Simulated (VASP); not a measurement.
# RbTlN3 (P1) in VASP: notebook

The runs below take RbTlN3 through single point, with PBE.

Everything below comes from runs of VASP 6.6.1. Logs are shortened: lines on timing, memory, paths and dates and some standing lists are left out, and cuts for length are marked.

## 1. The cell of the first run

The typed cell holds 10 atoms: a = 7.017 Å, b = 6.098 Å, c = 5.095 Å, α = 90.00°, β = 106.34°, γ = 90.00°.

## 2. Single point, PBE

INCAR reads:

```
  ALGO = Normal
  EDIFF = 1E-6
  ENCUT = 520
  GGA = PE
  GGA_COMPAT = F
  ISIF = 2
  ISMEAR = 1
  LASPH = T
  LCHARG = F
  LREAL = F
  LWAVE = F
  NBANDS = 48
  NELM = 120
  PREC = Accurate
  SIGMA = 0.15
```

KPOINTS reads:

```
k-points
0
Gamma
  2 3 3
```

POSCAR reads:

```
RbTlN3
1.0
    7.0173430000      0.0000000000      0.0000000000
    0.0000000000      6.0975680000      0.0000000000
   -1.4334690000      0.0000000000      4.8894130000
Tl N Rb
2 6 2
Direct
    0.1182487827      0.2560497890      0.0821268320
    0.8827187412      0.7397495198      0.9245754040
    0.1346966746      0.2646107432      0.6637295724
    0.8939072335      0.7527137049      0.3705072572
    0.3260805955     -0.0381102761      0.2467917928
    0.6555893745      0.4494001543      0.8162726282
    0.6667102816      1.0476014372      0.8100270932
    0.3235805880      0.5230347575      0.1936874631
    0.6929328789      0.2592800933      0.3055027260
    0.3086290793      0.7574093475      0.6684442488
```

Potentials or basis: VASP PAW PBE potentials, release 64 (Tl_d, N, Rb_sv).

Command:

```bash
cat potpaw_PBE.64/Tl_d/POTCAR potpaw_PBE.64/N/POTCAR potpaw_PBE.64/Rb_sv/POTCAR > POTCAR
mpirun -np 1 vasp_std > vasp.out
```

OUTCAR:

```text
EDIFF = 1E-6
   ENCUT = 520
   GGA = PE
   ISIF = 2
   ISMEAR = 1
   LASPH = T
   LREAL = F
   NELM = 120
   PREC = Accurate

 ion  position               nearest neighbor table
   1  0.118  0.256  0.082-   8 2.14   3 2.17   5 2.32   3 2.93   2 3.37   9 3.48   2 3.54   9 3.87
                            10 4.13  10 4.14  10 4.21  10 4.22   9 4.23
   2  0.883  0.740  0.925-   4 2.25   6 2.34   7 2.38   4 2.85   1 3.37   1 3.54  10 3.58  10 3.87
                             9 3.95  10 4.12   9 4.13   9 4.24   9 4.40
   3  0.135  0.265  0.664-   1 2.17   1 2.93   9 3.12  10 3.24  10 3.32
   4  0.894  0.753  0.371-   2 2.25   2 2.85  10 2.88   9 3.30   9 3.37
   5  0.326  0.962  0.247-   1 2.32  10 2.52   9 3.09  10 3.17
   6  0.656  0.449  0.816-   2 2.34   9 2.69   9 2.93  10 3.00
   7  0.667  0.048  0.810-   2 2.38   9 2.79   9 2.93  10 2.99
   8  0.324  0.523  0.194-   1 2.14  10 2.84   9 2.97  10 3.01
   9  0.693  0.259  0.306-   6 2.69   7 2.79   6 2.93   7 2.93   8 2.97   5 3.09   3 3.12   4 3.30
                             4 3.37   1 3.48   1 3.87   2 3.95   2 4.13   1 4.23   2 4.24   2 4.40
  10  0.309  0.757  0.668-   5 2.52   8 2.84   4 2.88   7 2.99   6 3.00   8 3.01   5 3.17   3 3.24
                             3 3.32   2 3.58   2 3.87   2 4.12   1 4.13   1 4.14   1 4.21   1 4.22

  LATTYP: Found a simple monoclinic cell.
 ALAT       =     5.0952127393
 B/A-ratio  =     1.1967249087
 C/A-ratio  =     1.3772423958
 COS(beta)  =    -0.2813364374

  Lattice vectors:

 A1 = (  -1.4334690000,   0.0000000000,   4.8894130000)
 A2 = (   0.0000000000,  -6.0975680000,   0.0000000000)
 A3 = (   7.0173430000,   0.0000000000,   0.0000000000)

Analysis of symmetry for initial positions (statically):
=====================================================================
 Subroutine PRICEL returns:
 Original cell was already a primitive cell.

 Routine SETGRP: Setting up the symmetry group for a
 simple monoclinic supercell.

 Subroutine GETGRP returns: Found  1 space group operations
 (whereof  1 operations were pure point group operations)
 out of a pool of  4 trial point group operations.

The static configuration has the point symmetry C_1 .

Analysis of symmetry for dynamics (positions and initial velocities):
=====================================================================
 Subroutine PRICEL returns:
 Original cell was already a primitive cell.

 Routine SETGRP: Setting up the symmetry group for a
 simple monoclinic supercell.

 Subroutine GETGRP returns: Found  1 space group operations
 (whereof  1 operations were pure point group operations)
 out of a pool of  4 trial point group operations.
[... 113 lines left out ...]
   NELECT =      74.0000    total number of electrons
   NUPDOWN=      -1.0000    fix difference up-down
   EMIN   =  10.00;   EMAX   =-10.00  energy-range for DOS
   EFERMI =   0.00;   METHOD = LEGACY
   ISMEAR =     1;   SIGMA  =   0.15  broadening in eV -4-tet -1-fermi 0-gaus
   EFERMI_NEDOS =   21; number of points for ismear=-14 and -15
   IALGO  =     38    algorithm
   IMIX   =      4    mixing-type and parameters
     AMIX     =   0.40;   BMIX     =  1.00
     AMIX_MAG =   1.60;   BMIX_MAG =  1.00
  volume/ion in A,a.u.               =      20.92       141.18
  Fermi-wavevector in a.u.,A,eV,Ry     =   1.157773  2.187874 18.237767  1.340438
  Thomas-Fermi vector in A             =   2.294381
   LORBIT       =      0    0 simple, 1 ext, 2 COOP (PROOUT), +10 PAW based schemes
   GGA     = PE    functional components
   LHFCALC =     F    Hartree Fock is set to
   AEXX    =    0.0000 exact exchange contribution
   IVDW    =     0    specifies the selected vdW correction
   LEPSILON=     F    determine dielectric tensor
   LRPA    =     F    only Hartree local field effects (RPA)
 non-spin polarized calculation
 Methfessel and Paxton  Order N= 1 SIGMA  =   0.15
  energy-cutoff  :      520.00
  volume of cell :      209.21
 maximum number of plane-waves:      5664
 NGX is ok and might be reduce to    54
   NGX = 27   NGY = 23   NGZ = 19

 number of electron      74.0000003 magnetization

 Free energy of the ion-electron system (eV)
  ---------------------------------------------------
  ext. energy  EPLUGINS =         0.00000000
  ---------------------------------------------------
  free energy    TOTEN  =       -31.30563940 eV

  energy without entropy =      -31.28894660  energy(sigma->0) =      -31.30007513

 E-fermi :   0.7295     XC(G=0):  -8.9733

 val. band max:        0.7289247198   @ k =   0.5000   0.3333  -0.3333
 cond. band min:       0.7407097377   @ k =   0.0000   0.3333  -0.3333
 fundamental gap:      0.0117850178
 Fermi energy:         0.7295221951

 k-point     1 :       0.0000    0.0000    0.0000
  band No.  band energies     occupation
      1     -23.6231      2.00000
      2     -23.6035      2.00000
      3     -12.4361      2.00000
      4     -12.2341      2.00000
      5     -12.0139      2.00000
      6     -11.9659      2.00000
[... 499 lines left out ...]
     47       7.4366      0.00000
     48       7.8044      0.00000

------------------------ aborting loop because EDIFF is reached ----------------------------------------

  FORCE on cell =-STRESS in cart. coord.  units (eV):
  Direction    XX          YY          ZZ          XY          YZ          ZX
  --------------------------------------------------------------------------------------
  -------------------------------------------------------------------------------------
  Total        0.5720896     -7.6041316     -2.1183826      1.5469764     -0.7768438     -2.3560966
  in kB        4.3811547    -58.2336656    -16.2229151     11.8469949     -5.9491952    -18.0433676
  external PRESSURE =     -23.3584753 kB  Pullay stress =       0.0000000 kB

 VOLUME and BASIS-vectors are now :
 -----------------------------------------------------------------------------
  energy-cutoff  :      520.00
  volume of cell :      209.21
      direct lattice vectors                 reciprocal lattice vectors
     7.017343000  0.000000000  0.000000000     0.142504079  0.000000000  0.041779081
     0.000000000  6.097568000  0.000000000     0.000000000  0.163999811  0.000000000
    -1.433469000  0.000000000  4.889413000     0.000000000  0.000000000  0.204523529

 POSITION                                       TOTAL-FORCE (eV/Angst)
 -----------------------------------------------------------------------------------
      0.71207      1.56128      0.40155         0.271811     -0.990000      0.468874
      4.86899      4.51067      4.52063        -0.652847      0.168902     -0.364111
     -0.00622      1.61348      3.24525         0.110291      0.111720     -0.737349
      5.74174      4.58972      1.81156        -0.042932     -0.019713      0.367132
      1.93445      5.86519      1.20667        -0.236264     -0.068372     -0.885131
      3.43039      2.74025      3.99109         0.464156     -1.265316     -0.189018
      3.51739      0.29025      3.96056         0.331822      1.266641     -0.117218
      1.99303      3.18924      0.94702         0.164991      1.316777     -0.270245
      4.42462      1.58098      1.49373        -0.395608     -0.142465      0.798022
      1.20756      4.61836      3.26830        -0.015421     -0.378174      0.929044
 -----------------------------------------------------------------------------------
    total drift:                               -0.000328     -0.000467      0.000062

  FREE ENERGIE OF THE ION-ELECTRON SYSTEM (eV)
  ---------------------------------------------------
  free  energy   TOTEN  =       -31.3056393952 eV

  energy  without entropy=      -31.2889465995  energy(sigma->0) =      -31.30007513
```

OSZICAR:

```text
N       E                     dE             d eps       ncg     rms          rms(c)
DAV:   1     0.443234273815E+03    0.44323E+03   -0.37039E+04   960   0.141E+03
DAV:   2    -0.372030132538E+01   -0.44695E+03   -0.43688E+03  1296   0.310E+02
DAV:   3    -0.337444364069E+02   -0.30024E+02   -0.29123E+02  1120   0.746E+01
[... 13 lines left out ...]
DAV:  17    -0.313055462483E+02    0.30436E-03   -0.53632E-03  1232   0.137E-01    0.111E-01
DAV:  18    -0.313056366326E+02   -0.90384E-04   -0.11499E-03  1104   0.681E-02    0.106E-01
DAV:  19    -0.313056341827E+02    0.24499E-05   -0.52869E-04  1120   0.394E-02    0.360E-02
DAV:  20    -0.313056386005E+02   -0.44177E-05   -0.64780E-05  1128   0.169E-02    0.178E-02
DAV:  21    -0.313056392403E+02   -0.63989E-06   -0.14452E-05   880   0.825E-03    0.502E-03
DAV:  22    -0.313056393952E+02   -0.15485E-06   -0.11673E-06   720   0.401E-03
   1 F= -.31305639E+02 E0= -.31300075E+02  d E =-.166928E-01
```

stdout:

```text
POSCAR found type information on POSCAR TlN Rb
 POSCAR found :  3 types and      10 ions
 scaLAPACK will be used
 LDA part: xc-table for (Slater+PW92), standard interpolation
 POSCAR, INCAR and KPOINTS ok, starting setup
 FFT: planning ... GRIDC
 FFT: planning ... GRID_SOFT
 FFT: planning ... GRID
 WAVECAR not read
 entering main loop
```

Run time: 3.5 min. Hardware: 1 thread of Intel Xeon (Emerald Rapids), shared host; peak memory 0.35 GiB.

What came out:

- Free energy: -31.3056 eV
- Pressure: -2.3 GPa
- Largest force: 1.361 eV/Å
- Band gap on the k mesh: zero (bands 37 and 38 overlap by 0.09 eV)

Forces in eV/Å, atoms in the order of the input:
```
Tl   0.272 -0.990  0.469
Tl  -0.653  0.169 -0.364
N    0.110  0.112 -0.737
N   -0.043 -0.020  0.367
N   -0.236 -0.068 -0.885
N    0.464 -1.265 -0.189
N    0.332  1.267 -0.117
N    0.165  1.317 -0.270
Rb  -0.396 -0.142  0.798
Rb  -0.015 -0.378  0.929
```

Stress tensor (GPa, compression positive):
```
 0.44  1.18 -1.80
 1.18 -5.82 -0.59
-1.80 -0.59 -1.62
```

Levels at points of the mesh, in eV from the Fermi level:
| k point | band 34 | band 35 | band 36 | band 37 | band 38 | band 39 | band 40 | band 41 |
| --- | --- | --- | --- | --- | --- | --- | --- | --- |
| (0.00, 0.00, 0.00) | -0.29 | -0.25 | -0.21 | -0.06 | -0.03 | 0.23 | 0.26 | 0.47 |
| (0.50, 0.00, 0.00) | -0.41 | -0.24 | -0.11 | -0.07 | -0.02 | 0.09 | 0.24 | 0.70 |

Caveat: the k points lie up to 0.47 Å⁻¹ apart; spin-orbit coupling is left out, which moves the levels of the heavy elements; forces of over 1 eV/Å act on the atoms, so gaps and moduli don't describe the material at rest.

(Part 1 of 2 ends here.)

The gap in the log of VASP goes by the Fermi energy; the results here count the filled bands.